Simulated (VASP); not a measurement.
# Mg3TiCu4 (Pm-3m) in VASP: further runs

Runs on Mg3TiCu4. Level: PBE. Tasks: single point, relaxation of cell and atoms.

All numbers are computed with VASP 6.6.1; they aren't measurements. Logs are shortened: lines on timing, memory, paths and dates and some standing lists are left out, and cuts for length are marked.

## Step 1: The cell of the first run

The structure is cubic, space group Pm-3m (No. 221). The conventional cell has a = 5.239 Å, b = 5.239 Å, c = 5.239 Å, α = 90.00°, β = 90.00°, γ = 90.00°. Within 3.5 Å of Mg (site symmetry 4/mmm) lie 2 Ti at 2.62 Å and 4 Cu at 2.62 Å. Ti (site symmetry m-3m) has 6 Mg at 2.62 Å within 3.5 Å. Cu (site symmetry 4/mmm) has 4 Mg at 2.62 Å and 2 Cu at 2.62 Å within 3.5 Å. Within 3.5 Å of Cu (site symmetry m-3m) lie 6 Cu at 2.62 Å.

The cell was generated, and may not be a known phase.

## Step 2: Single point, PBE

Input file INCAR:

```
ALGO = Normal
EDIFF = 1E-6
ENCUT = 600
GGA = PE
GGA_COMPAT = F
ISIF = 2
ISMEAR = 0
LASPH = T
LCHARG = F
LREAL = F
LWAVE = F
NBANDS = 41
NELM = 120
PREC = Accurate
SIGMA = 0.2
```

Input file KPOINTS:

```
k-points
0
Gamma
  3 3 3
```

Input file POSCAR:

```
Mg3TiCu4
1.0
    5.2389834778      0.0000000000      0.0000000000
    0.0000000000      5.2389834778      0.0000000000
    0.0000000000      0.0000000000      5.2389834778
Mg Ti Cu
3 1 4
Direct
    0.0000000000      0.5000000000      0.5000000000
    0.5000000000      0.0000000000      0.5000000000
    0.5000000000      0.5000000000      0.0000000000
    0.5000000000      0.5000000000      0.5000000000
    0.5000000000      0.0000000000      0.0000000000
    0.0000000000      0.5000000000      0.0000000000
    0.0000000000      0.0000000000      0.5000000000
    0.0000000000      0.0000000000      0.0000000000
```

Potentials or basis: VASP PAW PBE potentials, release 64 (Mg, Ti_sv, Cu).

The run is started by

```sh
$ cat potpaw_PBE.64/Mg/POTCAR potpaw_PBE.64/Ti_sv/POTCAR potpaw_PBE.64/Cu/POTCAR > POTCAR
$ mpirun -np 1 vasp_std > vasp.out
```

OUTCAR:

```text
EDIFF = 1E-6
   ENCUT = 600
   GGA = PE
   ISIF = 2
   ISMEAR = 0
   LASPH = T
   LREAL = F
   NELM = 120
   PREC = Accurate

 ion  position               nearest neighbor table
   1  0.000  0.500  0.500-   4 2.62   6 2.62   7 2.62   6 2.62   7 2.62   4 2.62
   2  0.500  0.000  0.500-   4 2.62   5 2.62   7 2.62   5 2.62   4 2.62   7 2.62
   3  0.500  0.500  0.000-   4 2.62   5 2.62   6 2.62   4 2.62   5 2.62   6 2.62
   4  0.500  0.500  0.500-   1 2.62   2 2.62   3 2.62   3 2.62   2 2.62   1 2.62
   5  0.500  0.000  0.000-   2 2.62   3 2.62   8 2.62   2 2.62   3 2.62   8 2.62
   6  0.000  0.500  0.000-   1 2.62   3 2.62   8 2.62   1 2.62   8 2.62   3 2.62
   7  0.000  0.000  0.500-   1 2.62   2 2.62   8 2.62   8 2.62   1 2.62   2 2.62
   8  0.000  0.000  0.000-   5 2.62   6 2.62   7 2.62   7 2.62   6 2.62   5 2.62

  LATTYP: Found a simple cubic cell.
 ALAT       =     5.2389834778

  Lattice vectors:

 A1 = (   5.2389834778,   0.0000000000,   0.0000000000)
 A2 = (   0.0000000000,   5.2389834778,   0.0000000000)
 A3 = (   0.0000000000,   0.0000000000,   5.2389834778)

Analysis of symmetry for initial positions (statically):
=====================================================================
 Subroutine PRICEL returns:
 Original cell was already a primitive cell.

 Routine SETGRP: Setting up the symmetry group for a
 simple cubic supercell.

 Subroutine GETGRP returns: Found 48 space group operations
 (whereof 48 operations were pure point group operations)
 out of a pool of 48 trial point group operations.

The static configuration has the point symmetry O_h .

Analysis of symmetry for dynamics (positions and initial velocities):
=====================================================================
 Subroutine PRICEL returns:
 Original cell was already a primitive cell.

 Routine SETGRP: Setting up the symmetry group for a
 simple cubic supercell.

 Subroutine GETGRP returns: Found 48 space group operations
 (whereof 48 operations were pure point group operations)
 out of a pool of 48 trial point group operations.

The dynamic configuration has the point symmetry O_h .

 Subroutine INISYM returns: Found 48 space group operations
 (whereof 48 operations are pure point group operations),
 and found     1 'primitive' translations

----------------------------------------------------------------------------------------

                                     Primitive cell

  volume of cell :     143.7941

  direct lattice vectors                    reciprocal lattice vectors
     5.238983478  0.000000000  0.000000000     0.190876723  0.000000000  0.000000000
     0.000000000  5.238983478  0.000000000     0.000000000  0.190876723  0.000000000
     0.000000000  0.000000000  5.238983478     0.000000000  0.000000000  0.190876723

  length of vectors
     5.238983478  5.238983478  5.238983478     0.190876723  0.190876723  0.190876723

  position of ions in fractional coordinates (direct lattice)
     0.000000000  0.500000000  0.500000000
     0.500000000  0.000000000  0.500000000
     0.500000000  0.500000000  0.000000000
     0.500000000  0.500000000  0.500000000
     0.500000000  0.000000000  0.000000000
     0.000000000  0.500000000  0.000000000
     0.000000000  0.000000000  0.500000000
     0.000000000  0.000000000  0.000000000

  ion indices of the primitive-cell ions
   primitive index   ion index
                 1           1
                 2           2
                 3           3
                 4           4
                 5           5
                 6           6
                 7           7
                 8           8

----------------------------------------------------------------------------------------

 KPOINTS: k-points

Automatic generation of k-mesh.
 Grid dimensions read from file:
 generate k-points for:    3    3    3

 Generating k-lattice:

  Cartesian coordinates                     Fractional coordinates (reciprocal lattice)
     0.063625574  0.000000000  0.000000000     0.333333333  0.000000000  0.000000000
     0.000000000  0.063625574  0.000000000     0.000000000  0.333333333  0.000000000
     0.000000000  0.000000000  0.063625574     0.000000000  0.000000000  0.333333333

  Length of vectors
     0.063625574  0.063625574  0.063625574

  Shift w.r.t. Gamma in fractional coordinates (k-lattice)
     0.000000000  0.000000000  0.000000000

 Subroutine IBZKPT returns following result:
 ===========================================

 Found      4 irreducible k-points:

 Following reciprocal coordinates:
            Coordinates               Weight
  0.000000  0.000000  0.000000      1.000000
  0.333333  0.000000  0.000000      6.000000
  0.333333  0.333333  0.000000     12.000000
  0.333333  0.333333  0.333333      8.000000
   k-points           NKPTS =      4   k-points in BZ     NKDIM =      4   number of bands    NBANDS=     41
   number of dos      NEDOS =    301   number of ions     NIONS =      8
   total plane-waves  NPLWV =  74088
   dimension x,y,z NGX =    42 NGY =   42 NGZ =   42
   dimension x,y,z NGXF=    84 NGYF=   84 NGZF=   84
   ions per type =               3   1   4
   NGX,Y,Z   is equivalent  to a cutoff of  13.33, 13.33, 13.33 a.u.
   NGXF,Y,Z  is equivalent  to a cutoff of  26.66, 26.66, 26.66 a.u.
 SYSTEM =  unknown system
   PREC   = accura    normal or accurate (medium, high low for compatibility)
   ISTART =      0    job   : 0-new  1-cont  2-samecut
   ICHARG =      2    charge: 1-file 2-atom 10-const
   ISPIN  =      1    spin polarized calculation?
   LNONCOLLINEAR =      F non collinear calculations
   LSORBIT =      F    spin-orbit coupling
   LASPH  =      T    aspherical Exc in radial PAW
   ENCUT  =  600.0 eV  44.10 Ry    6.64 a.u.  10.46 10.46 10.46*2*pi/ulx,y,z
   NELM   =    120;   NELMIN=  2; NELMDL= -5     # of ELM steps
   EDIFF  = 0.1E-05   stopping-criterion for ELM
   LREAL  =      F    real-space projection
   EDIFFG = 0.1E-04   stopping-criterion for IOM
   NSW    =      0    number of steps for IOM
   IBRION =     -1    ionic relax: 0-MD 1-quasi-New 2-CG
   NFREE  =      0    steps in history (QN), initial steepest desc. (CG)
   ISIF   =      2    stress and relaxation
   ISYM   =      2    0-nonsym 1-usesym 2-fastsym
   POTIM  = 0.5000    time-step for ionic-motion
   TEBEG  =    0.0;   TEEND  =   0.0 temperature during run
   PSTRESS=    0.0 pullay stress
   NELECT =      62.0000    total number of electrons
   NUPDOWN=      -1.0000    fix difference up-down
   EMIN   =  10.00;   EMAX   =-10.00  energy-range for DOS
   EFERMI =   0.00;   METHOD = LEGACY
   ISMEAR =     0;   SIGMA  =   0.20  broadening in eV -4-tet -1-fermi 0-gaus
   EFERMI_NEDOS =   21; number of points for ismear=-14 and -15
   IALGO  =     38    algorithm
   IMIX   =      4    mixing-type and parameters
     AMIX     =   0.40;   BMIX     =  1.00
     AMIX_MAG =   1.60;   BMIX_MAG =  1.00
  volume/ion in A,a.u.               =      17.97       121.30
  Fermi-wavevector in a.u.,A,eV,Ry     =   1.236778  2.337171 20.811736  1.529619
  Thomas-Fermi vector in A             =   2.371372
   LORBIT       =      0    0 simple, 1 ext, 2 COOP (PROOUT), +10 PAW based schemes
   GGA     = PE    functional components
   LHFCALC =     F    Hartree Fock is set to
   AEXX    =    0.0000 exact exchange contribution
   IVDW    =     0    specifies the selected vdW correction
   LEPSILON=     F    determine dielectric tensor
   LRPA    =     F    only Hartree local field effects (RPA)
 non-spin polarized calculation
 Gauss-broadening in eV      SIGMA  =   0.20
  energy-cutoff  :      600.00
  volume of cell :      143.79
 maximum number of plane-waves:      4837
 NGX is ok and might be reduce to    42

 number of electron      62.0000076 magnetization

 Free energy of the ion-electron system (eV)
  ---------------------------------------------------
  ext. energy  EPLUGINS =         0.00000000
  ---------------------------------------------------
  free energy    TOTEN  =       -21.74515737 eV

  energy without entropy =      -21.61301281  energy(sigma->0) =      -21.67908509

 E-fermi :   4.2226     XC(G=0): -10.0827

 val. band max:        4.2105629727   @ k =   0.3333   0.3333   0.0000
 cond. band min:       4.3111777059   @ k =   0.0000   0.0000   0.0000
 fundamental gap:      0.1006147332
 Fermi energy:         4.2225986794

 k-point     1 :       0.0000    0.0000    0.0000
  band No.  band energies     occupation
      1     -52.5962      2.00000
      2     -28.9210      2.00000
      3     -28.9210      2.00000
      4     -28.9210      2.00000
      5      -2.8798      2.00000
      6       0.5114      2.00000
[... 33 lines left out ...]
     40       7.7279      0.00000
     41       7.7279      0.00000

 k-point     2 :       0.3333    0.0000    0.0000
  band No.  band energies     occupation
      1     -52.5961      2.00000
      2     -28.9226      2.00000
      3     -28.9210      2.00000
      4     -28.9210      2.00000
      5      -2.2576      2.00000
      6      -0.5454      2.00000
[... 33 lines left out ...]
     40       7.8885      0.00000
     41       8.2443      0.00000

 k-point     3 :       0.3333    0.3333    0.0000
  band No.  band energies     occupation
      1     -52.5960      2.00000
      2     -28.9226      2.00000
      3     -28.9226      2.00000
      4     -28.9210      2.00000
      5      -1.6518      2.00000
      6      -0.0700      2.00000
[... 33 lines left out ...]
     40       8.2568      0.00000
     41       8.7245      0.00000

 k-point     4 :       0.3333    0.3333    0.3333
  band No.  band energies     occupation
      1     -52.5959      2.00000
      2     -28.9226      2.00000
      3     -28.9226      2.00000
      4     -28.9226      2.00000
      5      -1.0711      2.00000
      6       0.3246      2.00000
[... 33 lines left out ...]
     40       8.9580      0.00000
     41       9.2651      0.00000

------------------------ aborting loop because EDIFF is reached ----------------------------------------

  FORCE on cell =-STRESS in cart. coord.  units (eV):
  Direction    XX          YY          ZZ          XY          YZ          ZX
  --------------------------------------------------------------------------------------
  -------------------------------------------------------------------------------------
  Total        0.3990416      0.3990416      0.3990416      0.0000000      0.0000000     -0.0000000
  in kB        4.4461870      4.4461870      4.4461870      0.0000000      0.0000000     -0.0000000
  external PRESSURE =       4.4461870 kB  Pullay stress =       0.0000000 kB

 VOLUME and BASIS-vectors are now :
 -----------------------------------------------------------------------------
  energy-cutoff  :      600.00
  volume of cell :      143.79
      direct lattice vectors                 reciprocal lattice vectors
     5.238983478  0.000000000  0.000000000     0.190876723  0.000000000  0.000000000
     0.000000000  5.238983478  0.000000000     0.000000000  0.190876723  0.000000000
     0.000000000  0.000000000  5.238983478     0.000000000  0.000000000  0.190876723

 POSITION                                       TOTAL-FORCE (eV/Angst)
 -----------------------------------------------------------------------------------
      0.00000      2.61949      2.61949         0.000000      0.000000      0.000000
      2.61949      0.00000      2.61949         0.000000      0.000000      0.000000
      2.61949      2.61949      0.00000         0.000000      0.000000      0.000000
      2.61949      2.61949      2.61949         0.000000      0.000000      0.000000
      2.61949      0.00000      0.00000         0.000000      0.000000      0.000000
      0.00000      2.61949      0.00000         0.000000      0.000000      0.000000
      0.00000      0.00000      2.61949         0.000000      0.000000      0.000000
      0.00000      0.00000      0.00000         0.000000      0.000000      0.000000
 -----------------------------------------------------------------------------------
    total drift:                                0.000000      0.000000     -0.000000

  FREE ENERGIE OF THE ION-ELECTRON SYSTEM (eV)
  ---------------------------------------------------
  free  energy   TOTEN  =       -21.7451573743 eV

  energy  without entropy=      -21.6130128125  energy(sigma->0) =      -21.67908509
```

Run time: 37 s. Hardware: 1 thread of Intel Xeon (Emerald Rapids), shared host; peak memory 0.26 GiB.

What came out:

| Property | Result |
| --- | --- |
| Free energy | -21.7452 eV |
| Pressure | 0.4 GPa |
| Band gap on the k mesh | zero (bands 31 and 32 overlap by 0.42 eV) |

Caveat: the k points lie up to 0.40 Å⁻¹ apart.

## Step 3: Relaxation of cell and atoms, PBE

This run uses another cell than the first one, of 15.77 Å³/atom.

Input file INCAR:

```
SYSTEM = Mg3TiCu4
  PREC = Accurate
  ENCUT = 600
  EDIFF = 1E-7
  ISMEAR = 0
  SIGMA = 0.2
  LREAL = .False.
  LASPH = .True.
  NELM = 120
  ALGO = Normal
  ISIF = 3
  LWAVE = .False.
  LCHARG = .False.
  GGA = PE
  IBRION = 2
  NSW = 36
  EDIFFG = -0.08
  GGA_COMPAT = .False.
  NELMIN = 4
```

Input file KPOINTS:

```
regular mesh
0
Gamma
  3 3 3
  0 0 0
```

Input file POSCAR:

```
Mg3TiCu4
1.0
    5.0156011900      0.0000000000      0.0000000000
    0.0000000000      5.0156011900      0.0000000000
    0.0000000000      0.0000000000      5.0156011900
Mg Ti Cu
3 1 4
Direct
    0.5000000000      0.0000000000      0.0000000000
    0.0000000000      0.5000000000      0.0000000000
    0.0000000000      0.0000000000      0.5000000000
    0.0000000000      0.0000000000      0.0000000000
    0.0000000000      0.5000000000      0.5000000000
    0.5000000000      0.0000000000      0.5000000000
    0.5000000000      0.5000000000      0.0000000000
    0.5000000000      0.5000000000      0.5000000000
```

Potentials or basis: VASP PAW PBE potentials, release 64 (Mg, Ti_sv, Cu).

The run is started by

```sh
$ cat potpaw_PBE.64/Mg/POTCAR potpaw_PBE.64/Ti_sv/POTCAR potpaw_PBE.64/Cu/POTCAR > POTCAR
$ mpirun -np 1 vasp_std > vasp.out
```

Wall time 2.7 min (1 thread of Intel Xeon 8481C, shared host); peak memory 0.25 GiB.

Results (log left out):

* Free energy: -21.7432 eV
* Relaxed volume: 17.94 Å³/atom
* Relaxed cell: a = 5.236 Å, b = 5.236 Å, c = 5.236 Å, α = 90.00°, β = 90.00°, γ = 90.00°
* Space group after relaxing (to 0.1 Å): Pm-3m (No. 221)
* Energy gained by relaxing: 59.0 meV/atom
* Ionic steps: 2
* Pressure after relaxing: 0.4 GPa
* Band gap on the k mesh: zero (bands 31 and 32 overlap by 0.42 eV)

Step by step:
```tsv
step	energy change (eV)	largest force (eV/Å)	pressure (GPa)	volume (Å³)
1	0.0000	0.0000	9.25	126.17
2	-0.4720	0.0000	0.43	143.55
```

Final structure:
```yaml
crystal:
  lattice:
    - [5.23596, 0.00000, 0.00000]
    - [0.00000, 5.23596, 0.00000]
    - [0.00000, 0.00000, 5.23596]
  atoms:
    - { symbol: Mg, position: [0.50000, 0.00000, 0.00000] }
    - { symbol: Mg, position: [0.00000, 0.50000, 0.00000] }
    - { symbol: Mg, position: [0.00000, 0.00000, 0.50000] }
    - { symbol: Ti, position: [0.00000, 0.00000, 0.00000] }
    - { symbol: Cu, position: [0.00000, 0.50000, 0.50000] }
    - { symbol: Cu, position: [0.50000, 0.00000, 0.50000] }
    - { symbol: Cu, position: [0.50000, 0.50000, 0.00000] }
    - { symbol: Cu, position: [0.50000, 0.50000, 0.50000] }
```

Levels at points of the mesh, in eV from the Fermi level:
```
           k point  band 26  band 27  band 28  band 29  band 30  band 31  band 32  band 33  band 34  band 35
(0.00, 0.00, 0.00)    -1.51    -1.51    -1.51    -0.84    -0.84     0.09     0.52     0.52     0.52     1.30
```

Caveat: the k points lie up to 0.40 Å⁻¹ apart in the final cell.

The gap in the log of VASP goes by the Fermi energy; the results here count the filled bands.